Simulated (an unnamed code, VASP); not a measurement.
# Two plane-wave programs on TiRu2

File INCAR:

```
PREC     = Accurate       # precision mode
ENCUT    = 600            # plane-wave cutoff, eV
EDIFF    = 1E-6           # SCF threshold, eV
ISMEAR   = 0              # smearing method
SIGMA    = 0.1            # smearing width, eV
LREAL    = F              # projectors in reciprocal space
LASPH    = T              # aspherical terms in the spheres
NELM     = 80             # most SCF steps
ALGO     = Fast           # electronic algorithm
ISIF     = 3              # what is computed and relaxed
LWAVE    = F              # write WAVECAR
LCHARG   = F              # write CHGCAR
GGA      = PE             # functional
IBRION   = 2              # ionic algorithm
NSW      = 100            # ionic steps
EDIFFG   = -0.01          # ionic threshold
```

KPOINTS

```
regular mesh
0
Gamma
  12 12 16
```

File POSCAR:

```
TiRu2
1.0
    4.2873298152      0.0000000000      0.0000000000
   -2.1436649076      3.7129365343      0.0000000000
    0.0000000000      0.0000000000      2.8240079073
Ti Ru
1 2
Direct
    0.0000000000      0.0000000000      0.0000000000
    0.3333333333      0.6666666667      0.5000000000
    0.6666666667      0.3333333333      0.5000000000
```

Input for the unnamed code:

```yaml
crystal:
  lattice:
    - [4.2873298152, 0.0, 0.0]
    - [-2.1436649076, 3.7129365343, 0.0]
    - [0.0, 0.0, 2.8240079073]
  atoms:
    - { symbol: Ti, position: [0.0, 0.0, 0.0] }
    - { symbol: Ru, position: [0.3333333333, 0.6666666667, 0.5] }
    - { symbol: Ru, position: [0.6666666667, 0.3333333333, 0.5] }
basis:
  ecutwfc: 420
kpoints:
  mp_grid: { grid: [12, 12, 16] }
hamiltonian:
  xc: pbe
scf:
  occupations: { method: gaussian, width: 0.1 }
output:
  forces: true
  stress: true
  eigenvalues: true
relax:
  adjacent_minimum: "off"
  f_tol: 0.01
  max_steps: 80
  cell: { stress_tol: 0.05 }
```

Alike in both runs: task relaxation of cell and atoms; functional PBE; k mesh 12 × 12 × 16; occupations gaussian, width 0.1 eV; no spin polarisation.

```csv
,VASP,unnamed code
version,VASP 6.6.1,unnamed code
potentials or method,"VASP PAW PBE potentials, release 64 (Ti_sv, Ru_pv)","scalar-relativistic, plane waves, PAW"
plane-wave cutoff (eV),600,420
valence electrons in the cell,40,44
```

VASP gave:

```
gap on the k mesh at the Fermi level, each at its own relaxed structure (eV)  : none
relaxed volume (Å³/atom)                                                      : 14.91
relaxed length of the cell vector where the two differ most in proportion (Å) : 2.777
```

Q: What did the unnamed code give for the same quantities?

A: gap on the k mesh at the Fermi level, each at its own relaxed structure (eV): none; relaxed volume (Å³/atom): 14.92; relaxed length of the cell vector where the two differ most in proportion (Å): 2.779.

A gap of «none» marks a metal or a gap that the smearing closes. VASP's potentials hold 40 valence electrons a cell and the unnamed code's 44, so a difference there can come from the potentials and not from the codes.

Run times:

- unnamed code: 29 s of wall time on 1 thread of an Intel Xeon 6975P-C (Granite Rapids), started by `dft run input.yaml --threads 1 --pin off --max-ram 2560MiB --backend cpu --events-out ev --progress --plain --runs-dir out`.

Each time is that of a single run on a host shared with other jobs, which can slow it. The unnamed code's time covers its whole relaxation, of 5 steps. The unnamed code was a development build.
